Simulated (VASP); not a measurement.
# TaAl5B (R-3m) in VASP: relaxation of cell and atoms with PBE

Aim: the relaxation of cell and atoms of TaAl5B with PBE.

All numbers are computed with VASP 6.6.1; they aren't measurements. Logs are shortened: lines on timing, memory, paths and dates and some standing lists are left out, and cuts for length are marked.

## Step 1: The cell of the first run

The structure is trigonal, space group R-3m (No. 166). The conventional cell has a = 4.846 Å, b = 4.846 Å, c = 16.688 Å, α = 90.00°, β = 90.00°, γ = 120.00°. Ta (site symmetry -3m) has 12 Al at 2.89 to 3.11 Å and 6 B at 3.95 Å within 4.0 Å. Within 3.2 Å of Al (site symmetry 2/m) lie 8 Al at 2.42 to 3.17 Å and 2 B at 2.42 Å and 2 Ta at 3.11 Å. Within 2.7 Å of Al (site symmetry 3m) lie 1 B at 2.05 Å. Within 2.7 Å of B (site symmetry -3m) lie 8 Al at 2.05 to 2.42 Å.

The cell was generated, and may not be a known phase.

## Step 2: Relaxation of cell and atoms, PBE

INCAR

```
PREC     = Accurate       # precision mode
ENCUT    = 500            # plane-wave cutoff, eV
EDIFF    = 1E-7           # SCF threshold, eV
ISMEAR   = 0              # smearing method
SIGMA    = 0.2            # smearing width, eV
LREAL    = F              # projectors in reciprocal space
LASPH    = T              # aspherical terms in the spheres
NELM     = 120            # most SCF steps
ALGO     = Normal         # electronic algorithm
ISIF     = 3              # what is computed and relaxed
LWAVE    = F              # write WAVECAR
LCHARG   = F              # write CHGCAR
GGA      = PE             # functional
IBRION   = 2              # ionic algorithm
NSW      = 36             # ionic steps
EDIFFG   = -0.08          # ionic threshold
GGA_COMPAT= F            
NELMIN   = 4
```

KPOINTS

```
regular mesh
0
Gamma
  4 4 4
```

POSCAR

```
TaAl5B
1.0
    2.4230412700      1.3989435300      5.5625211800
   -2.4230412700      1.3989435300      5.5625211800
    0.0000000000     -2.7978870500      5.5625211800
Ta Al B
1 5 1
Direct
    0.5000000000      0.5000000000      0.5000000000
    0.5000000000      0.5000000000      0.0000000000
    0.0000000000      0.5000000000      0.5000000000
    0.5000000000      0.0000000000      0.5000000000
    0.1227698900      0.1227698900      0.1227698900
    0.8772301100      0.8772301100      0.8772301100
    0.0000000000      0.0000000000      0.0000000000
```

Potentials or basis: VASP PAW PBE potentials, release 64 (Ta_pv, Al, B).

Command:

```console
> cat potpaw_PBE.64/Ta_pv/POTCAR potpaw_PBE.64/Al/POTCAR potpaw_PBE.64/B/POTCAR > POTCAR
> mpirun -np 1 vasp_std > vasp.out
```

OUTCAR:

```text
PREC = Accurate
   ENCUT = 500
   EDIFF = 1E-7
   ISMEAR = 0
   LREAL = F
   LASPH = T
   NELM = 120
   ISIF = 3
   GGA = PE
   IBRION = 2
   NSW = 36
   EDIFFG = -0.08
   NELMIN = 4

 ion  position               nearest neighbor table
   1  0.500  0.500  0.500-   5 2.89   6 2.89   5 2.89   5 2.89   6 2.89   6 2.89   2 3.11   2 3.11
                             4 3.11   3 3.11   3 3.11   4 3.11
   2  0.500  0.500  0.000-   3 2.42   4 2.42   4 2.42   3 2.42   7 2.42   7 2.42   1 3.11   1 3.11
                             5 3.17   5 3.17   6 3.17   6 3.17
   3  0.000  0.500  0.500-   2 2.42   7 2.42   7 2.42   2 2.42   4 2.42   4 2.42   1 3.11   1 3.11
                             5 3.17   6 3.17   5 3.17   6 3.17
   4  0.500  0.000  0.500-   2 2.42   7 2.42   2 2.42   7 2.42   3 2.42   3 2.42   1 3.11   1 3.11
                             5 3.17   6 3.17   6 3.17   5 3.17
   5  0.123  0.123  0.123-   7 2.05   1 2.89   1 2.89   1 2.89   6 3.16   6 3.16   6 3.16   3 3.17
                             4 3.17   3 3.17   4 3.17   2 3.17   2 3.17
   6  0.877  0.877  0.877-   7 2.05   1 2.89   1 2.89   1 2.89   5 3.16   5 3.16   5 3.16   3 3.17
                             4 3.17   3 3.17   4 3.17   2 3.17   2 3.17
   7  0.000  0.000  0.000-   5 2.05   6 2.05   3 2.42   4 2.42   3 2.42   4 2.42   2 2.42   2 2.42

  LATTYP: Found a trigonal (rhomboedric) cell.
 ALAT       =     6.2265410843
 COS(alpha) =     0.6971288538

  Lattice vectors:

 A1 = (   2.4230412700,   1.3989435300,   5.5625211800)
 A2 = (  -2.4230412700,   1.3989435300,   5.5625211800)
 A3 = (   0.0000000000,  -2.7978870500,   5.5625211800)

Analysis of symmetry for initial positions (statically):
=====================================================================
 Subroutine PRICEL returns:
 Original cell was already a primitive cell.

 Routine SETGRP: Setting up the symmetry group for a
 trigonal (rhombohedral) supercell.

 Subroutine GETGRP returns: Found 12 space group operations
 (whereof 12 operations were pure point group operations)
 out of a pool of 12 trial point group operations.

The static configuration has the point symmetry D_3d.

Analysis of symmetry for dynamics (positions and initial velocities):
=====================================================================
 Subroutine PRICEL returns:
 Original cell was already a primitive cell.

 Routine SETGRP: Setting up the symmetry group for a
 trigonal (rhombohedral) supercell.

 Subroutine GETGRP returns: Found 12 space group operations
 (whereof 12 operations were pure point group operations)
 out of a pool of 12 trial point group operations.

The dynamic configuration has the point symmetry D_3d.

 Subroutine INISYM returns: Found 12 space group operations
 (whereof 12 operations are pure point group operations),
 and found     1 'primitive' translations

----------------------------------------------------------------------------------------

                                     Primitive cell

  volume of cell :     113.1316

  direct lattice vectors                    reciprocal lattice vectors
     2.423041270  1.398943530  5.562521180     0.206352243  0.119137523  0.059924865
    -2.423041270  1.398943530  5.562521180    -0.206352243  0.119137523  0.059924865
     0.000000000 -2.797887050  5.562521180     0.000000000 -0.238275046  0.059924866

  length of vectors
     6.226541084  6.226541084  6.226541080     0.245694906  0.245694906  0.245694907

  position of ions in fractional coordinates (direct lattice)
     0.500000000  0.500000000  0.500000000
     0.500000000  0.500000000  1.000000000
     0.000000000  0.500000000  0.500000000
     0.500000000  0.000000000  0.500000000
     0.122769890  0.122769890  0.122769890
     0.877230110  0.877230110  0.877230110
     0.000000000  0.000000000  0.000000000

  ion indices of the primitive-cell ions
   primitive index   ion index
                 1           1
                 2           2
                 3           3
                 4           4
                 5           5
                 6           6
                 7           7

----------------------------------------------------------------------------------------

 KPOINTS: regular mesh

Automatic generation of k-mesh.
 Grid dimensions read from file:
 generate k-points for:    4    4    4

 Generating k-lattice:

  Cartesian coordinates                     Fractional coordinates (reciprocal lattice)
     0.051588061  0.029784381  0.014981216     0.250000000  0.000000000  0.000000000
    -0.051588061  0.029784381  0.014981216     0.000000000  0.250000000  0.000000000
     0.000000000 -0.059568762  0.014981216    -0.000000000 -0.000000000  0.250000000

  Length of vectors
     0.061423727  0.061423727  0.061423727

  Shift w.r.t. Gamma in fractional coordinates (k-lattice)
     0.000000000  0.000000000  0.000000000

 Subroutine IBZKPT returns following result:
 ===========================================

 Found     13 irreducible k-points:

 Following reciprocal coordinates:
            Coordinates               Weight
  0.000000  0.000000  0.000000      1.000000
  0.250000  0.000000  0.000000      6.000000
  0.500000  0.000000  0.000000      3.000000
  0.250000  0.250000  0.000000      6.000000
  0.500000  0.250000  0.000000     12.000000
 -0.250000  0.250000  0.000000      6.000000
  0.500000  0.500000  0.000000      3.000000
  0.250000  0.250000  0.250000      2.000000
  0.500000  0.250000  0.250000      6.000000
 -0.250000  0.250000  0.250000      6.000000
  0.500000  0.500000  0.250000      6.000000
 -0.250000  0.500000  0.250000      6.000000
  0.500000  0.500000  0.500000      1.000000
   k-points           NKPTS =     13   k-points in BZ     NKDIM =     13   number of bands    NBANDS=     18
   number of dos      NEDOS =    301   number of ions     NIONS =      7
   total plane-waves  NPLWV = 110592
   dimension x,y,z NGX =    48 NGY =   48 NGZ =   48
   dimension x,y,z NGXF=    96 NGYF=   96 NGZF=   96
   ions per type =               1   5   1
   NGX,Y,Z   is equivalent  to a cutoff of  12.82, 12.82, 12.82 a.u.
   NGXF,Y,Z  is equivalent  to a cutoff of  25.63, 25.63, 25.63 a.u.
 SYSTEM =  unknown system
   PREC   = accura    normal or accurate (medium, high low for compatibility)
   ISTART =      0    job   : 0-new  1-cont  2-samecut
   ICHARG =      2    charge: 1-file 2-atom 10-const
   ISPIN  =      1    spin polarized calculation?
   LNONCOLLINEAR =      F non collinear calculations
   LSORBIT =      F    spin-orbit coupling
   LASPH  =      T    aspherical Exc in radial PAW
   ENCUT  =  500.0 eV  36.75 Ry    6.06 a.u.  11.35 11.35 11.35*2*pi/ulx,y,z
   NELM   =    120;   NELMIN=  4; NELMDL= -5     # of ELM steps
   EDIFF  = 0.1E-06   stopping-criterion for ELM
   LREAL  =      F    real-space projection
   EDIFFG = -.8E-01   stopping-criterion for IOM
   NSW    =     36    number of steps for IOM
   IBRION =      2    ionic relax: 0-MD 1-quasi-New 2-CG
   NFREE  =      1    steps in history (QN), initial steepest desc. (CG)
   ISIF   =      3    stress and relaxation
   ISYM   =      2    0-nonsym 1-usesym 2-fastsym
   POTIM  = 0.5000    time-step for ionic-motion
   TEBEG  =    0.0;   TEEND  =   0.0 temperature during run
   PSTRESS=    0.0 pullay stress
   NELECT =      29.0000    total number of electrons
   NUPDOWN=      -1.0000    fix difference up-down
   EMIN   =  10.00;   EMAX   =-10.00  energy-range for DOS
   EFERMI =   0.00;   METHOD = LEGACY
   ISMEAR =     0;   SIGMA  =   0.20  broadening in eV -4-tet -1-fermi 0-gaus
   EFERMI_NEDOS =   21; number of points for ismear=-14 and -15
   IALGO  =     38    algorithm
   IMIX   =      4    mixing-type and parameters
     AMIX     =   0.40;   BMIX     =  1.00
     AMIX_MAG =   1.60;   BMIX_MAG =  1.00
  volume/ion in A,a.u.               =      16.16       109.06
  Fermi-wavevector in a.u.,A,eV,Ry     =   1.039951  1.965222 14.714673  1.081498
  Thomas-Fermi vector in A             =   2.174505
   LORBIT       =      0    0 simple, 1 ext, 2 COOP (PROOUT), +10 PAW based schemes
   GGA     = PE    functional components
   LHFCALC =     F    Hartree Fock is set to
   AEXX    =    0.0000 exact exchange contribution
   IVDW    =     0    specifies the selected vdW correction
   LEPSILON=     F    determine dielectric tensor
   LRPA    =     F    only Hartree local field effects (RPA)
 conjugate gradient relaxation of ions
 non-spin polarized calculation
 Gauss-broadening in eV      SIGMA  =   0.20
  energy-cutoff  :      500.00
  volume of cell :      113.13
 maximum number of plane-waves:      2886
 NGX is ok and might be reduce to    48

--------------------------------------- Ionic step        1  -------------------------------------------

 number of electron      29.0000001 magnetization

 Free energy of the ion-electron system (eV)
  ---------------------------------------------------
  ext. energy  EPLUGINS =         0.00000000
  ---------------------------------------------------
  free energy    TOTEN  =       -33.42645012 eV

  energy without entropy =      -33.32469517  energy(sigma->0) =      -33.37557264

------------------------ aborting loop because EDIFF is reached ----------------------------------------

  FORCE on cell =-STRESS in cart. coord.  units (eV):
  Direction    XX          YY          ZZ          XY          YZ          ZX
  --------------------------------------------------------------------------------------
  -------------------------------------------------------------------------------------
  Total        4.5864087      4.5864087     -2.4818307      0.0000000     -0.0000000      0.0000000
  in kB       64.9530299     64.9530296    -35.1478537      0.0000000     -0.0000000      0.0000000
  external PRESSURE =      31.5860686 kB  Pullay stress =       0.0000000 kB
[... 104 lines left out ...]
  FREE ENERGIE OF THE ION-ELECTRON SYSTEM (eV)
  ---------------------------------------------------
  free  energy   TOTEN  =       -33.9181255297 eV

  energy  without entropy=      -33.8163961256  energy(sigma->0) =      -33.86726083

[... ionic steps 4 to 10 ...]

--------------------------------------- Ionic step       11  -------------------------------------------

 number of electron      29.0000000 magnetization

------------------------ aborting loop because EDIFF is reached ----------------------------------------

  FORCE on cell =-STRESS in cart. coord.  units (eV):
  Direction    XX          YY          ZZ          XY          YZ          ZX
  --------------------------------------------------------------------------------------
  -------------------------------------------------------------------------------------
  Total       -2.2961975     -2.2961974      2.0555806      0.0000000      0.0000000      0.0000000
  in kB      -32.6924391    -32.6924390     29.2666217      0.0000000      0.0000000      0.0000000
  external PRESSURE =     -12.0394188 kB  Pullay stress =       0.0000000 kB
[... 67 lines left out ...]
  energy  without entropy=      -35.4822223686  energy(sigma->0) =      -35.51035656

--------------------------------------- Ionic step       13  -------------------------------------------

 number of electron      29.0000000 magnetization

 Free energy of the ion-electron system (eV)
  ---------------------------------------------------
  ext. energy  EPLUGINS =         0.00000000
  ---------------------------------------------------
  free energy    TOTEN  =       -35.55854249 eV

  energy without entropy =      -35.49604538  energy(sigma->0) =      -35.52729394

 E-fermi :   7.2270     XC(G=0): -10.6181

 val. band max:        7.1244620528   @ k =   0.2500   0.0000   0.0000
 cond. band min:       7.2296612457   @ k =   0.5000   0.2500   0.2500
 fundamental gap:      0.1051991929
 Fermi energy:         7.2269590760

 k-point     1 :       0.0000    0.0000    0.0000
  band No.  band energies     occupation
      1     -27.1595      2.00000
      2     -27.1359      2.00000
      3     -27.1359      2.00000
      4      -3.8444      2.00000
      5       2.0650      2.00000
      6       2.8341      2.00000
[... 10 lines left out ...]
     17       7.2835      0.68913
     18       7.9706      0.00000
[... 284 lines left out ...]
  FREE ENERGIE OF THE ION-ELECTRON SYSTEM (eV)
  ---------------------------------------------------
  free  energy   TOTEN  =       -35.5585424903 eV

  energy  without entropy=      -35.4960453823  energy(sigma->0) =      -35.52729394

 reached required accuracy - stopping structural energy minimisation
```

It took 9.4 min on 1 thread of Intel Xeon (Emerald Rapids), shared host; peak memory 0.35 GiB.

Results:

```yaml
Free_energy: -35.5585 eV
Relaxed_volume: 15.73 Å³/atom
Relaxed_cell: a = 5.440 Å, b = 5.440 Å, c = 5.440 Å, α = 58.57°, β = 58.57°, γ = 58.57°
Space_group_after_relaxing_to_0.1_Å: R-3m (No. 166)
Energy_gained_by_relaxing: 304.6 meV/atom
Ionic_steps: 13
Pressure_after_relaxing: -0.5 GPa
Largest_force_after_relaxing: 0.031 eV/Å
Band_gap_on_the_k_mesh: zero (an odd number of electrons rules out a gap without spin polarisation)
```

Forces on the atoms (eV/Å):
```
Ta   0.000  0.000  0.000
Al   0.000  0.000  0.000
Al   0.000  0.000  0.000
Al   0.000  0.000  0.000
Al   0.000  0.000 -0.031
Al   0.000  0.000  0.031
B    0.000  0.000  0.000
```

Step by step:
```tsv
step	energy change (eV)	largest force (eV/Å)	pressure (GPa)	volume (Å³)
1	0.0000	1.4511	3.16	113.13
2	-0.3781	1.2692	-2.92	118.34
3	-0.4917	0.8915	-9.93	126.77
4	-0.5057	1.0315	-8.04	124.14
5	-0.7369	1.0612	-8.11	122.83
6	-1.4472	0.9979	-7.15	118.57
7	-1.5778	0.0089	6.12	108.48
8	-1.9621	0.9700	-3.87	114.66
9	-1.9710	0.5736	1.27	110.95
10	-2.0471	0.8187	-1.57	112.79
11	-2.0467	0.7886	-1.20	112.53
12	-2.1120	0.3299	-0.94	111.28
13	-2.1321	0.0308	-0.52	110.13
```

Final structure:
```yaml
crystal:
  lattice:
    - [2.66116, 1.53642, 4.48908]
    - [-2.66116, 1.53642, 4.48908]
    - [0.00000, -3.07284, 4.48908]
  atoms:
    - { symbol: Ta, position: [0.50000, 0.50000, 0.50000] }
    - { symbol: Al, position: [0.50000, 0.50000, 0.00000] }
    - { symbol: Al, position: [0.00000, 0.50000, 0.50000] }
    - { symbol: Al, position: [0.50000, 0.00000, 0.50000] }
    - { symbol: Al, position: [0.15545, 0.15545, 0.15545] }
    - { symbol: Al, position: [0.84455, 0.84455, 0.84455] }
    - { symbol: B, position: [0.00000, 0.00000, 0.00000] }
```

Levels at points of the mesh, in eV from the Fermi level:
```
           k point  band 11  band 12  band 13  band 14  band 15  band 16  band 17  band 18
(0.00, 0.00, 0.00)    -3.69    -3.69    -2.06    -2.06    -1.52     0.06     0.06     0.74
(0.50, 0.00, 0.00)    -2.50    -2.15    -1.27    -0.14     0.39     0.54     1.01     1.37
(0.50, 0.50, 0.00)    -1.55    -0.76    -0.70    -0.50     0.07     0.82     1.02     2.71
(0.50, 0.50, 0.50)    -2.78    -1.91    -1.91    -1.00     0.74     0.99     0.99     1.08
```

Caveat: the k points lie up to 0.36 Å⁻¹ apart in the final cell, too coarse for converged energies and pressures of a metal; spin-orbit coupling is left out, which moves the levels of the heavy elements.

The gap in the log of VASP goes by the Fermi energy; the results here count the filled bands.